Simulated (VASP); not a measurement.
Set up this calculation in VASP 6.6.1, as the native input.

```yaml
Task: single point
Functional: PBEsol
Potentials_or_basis: VASP PAW PBE potentials, release 64 (Os)
Cutoff: 520 eV
k_mesh: 22 × 22 × 12
Occupations: fermi-dirac, width 0.1 eV
Spin: no spin polarisation
Dipole_correction: no
Further_INCAR_settings: ALGO = Normal; EDIFF = 1e-06; NBANDS = 15
```

The structure of Os lies in POSCAR:

```
Os
1.0
    2.8353357987      0.0000000000      0.0000000000
   -1.4176678993      2.4554728299      0.0000000000
    0.0000000000      0.0000000000      4.4703611379
Os
2
Direct
    0.3333333333      0.6666666667      0.2500000000
    0.6666666667      0.3333333333      0.7500000000
```

These files were run (other wordings do the same):

INCAR

```
SYSTEM = Os
PREC = Accurate
ENCUT = 520
EDIFF = 1E-6
ISMEAR = -1
SIGMA = 0.1
LREAL = .FALSE.
LASPH = .TRUE.
NELM = 60
ALGO = Normal
ISIF = 2
LWAVE = .FALSE.
LCHARG = .TRUE.
GGA = PS
LELF = .TRUE.
LVHAR = .TRUE.
NBANDS = 15
```

KPOINTS

```
regular mesh
0
G
  22 22 12
  0 0 0
```

Potentials or basis: VASP PAW PBE potentials, release 64 (Os).

The run is started by

```console
$ cat potpaw_PBE.64/Os/POTCAR > POTCAR
$ mpirun -np 1 vasp_std > vasp.out
```

It gave:

The pressure is -37.6 GPa and the band gap on the k mesh is zero (bands 8 and 9 overlap by 3.29 eV).

Caveat: the cell stands under tension; the PAW data sets were made with another functional, which shifts forces and pressure a little; spin-orbit coupling is left out, which moves the levels of the heavy elements.

Run time: 3.7 min on 1 thread of AMD EPYC 7R43 64-Core Processor (Zen 3), with other jobs on the host, peak memory 0.23 GiB.
